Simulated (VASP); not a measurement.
Crystal: Mg2BiN3.

```
CELL_PARAMETERS angstrom
5.81748 0.00000 0.00000
-2.90874 5.03809 0.00000
0.00000 0.00000 3.20314
ATOMIC_POSITIONS crystal
Mg 0.33333 0.66667 0.00000
Mg 0.66667 0.33333 0.00000
Bi 0.00000 0.00000 0.00000
N 0.50000 0.00000 0.50000
N 0.50000 0.50000 0.50000
N 0.00000 0.50000 0.50000
```

The cell was generated, and may not be a known phase.

```yaml
Program: VASP 6.6.1
Task: relaxation of cell and atoms
Functional: PBE
Potentials_or_basis: VASP PAW PBE potentials, release 64 (Mg, Bi_d, N)
Cutoff: 600 eV
k_mesh: 3 × 3 × 6
Occupations: gaussian, width 0.1 eV
Spin: no spin polarisation
```

At the start: pressure -13.7 GPa; volume 15.65 Å³/atom.

**Question.** Where does the relaxation end?

**Answer.** Over 8 steps the energy falls by 141.8 meV/atom and the volume is 12.79 Å³/atom (-18.2 %); space group P6/mmm (No. 191, to 0.1 Å) before and after.

The path:
| step | energy change (eV) | largest force (eV/Å) | pressure (GPa) | volume (Å³) |
| --- | --- | --- | --- | --- |
| 1 | 0.0000 | 0.0000 | -13.68 | 93.88 |
| 2 | -0.7746 | 0.0000 | 1.95 | 76.87 |
| 3 | -0.7853 | 0.0000 | -0.21 | 78.33 |
| 4 | -0.8261 | 0.0000 | -0.08 | 77.62 |
| 5 | -0.8304 | 0.0000 | 0.66 | 76.09 |
| 6 | -0.8480 | 0.0000 | 0.09 | 77.00 |
| 7 | -0.8501 | 0.0000 | 0.30 | 76.59 |
| 8 | -0.8510 | 0.0000 | 0.21 | 76.75 |

Final structure:
```
Mg Bi N
1.0
     5.37055    0.00000    0.00000
    -2.68528    4.65104    0.00000
     0.00000    0.00000    3.07276
Mg Bi N
2 1 3
Direct
  0.33333 0.66667 0.00000
  0.66667 0.33333 0.00000
  0.00000 0.00000 0.00000
  0.50000 0.00000 0.50000
  0.50000 0.50000 0.50000
  0.00000 0.50000 0.50000
```

Caveat: the k points lie up to 0.45 Å⁻¹ apart in the final cell, too coarse for converged energies and pressures of a metal; the volume moved by over 15 % at a fixed basis, so the end points are rough.

Timing: the PBE cell relaxation behind this (6 atoms in its input) took 3.2 min of wall time on one MPI rank of Intel Xeon 8481C. Launch command: `mpirun -np 1 vasp_std > vasp.out`. The host was shared with other jobs.
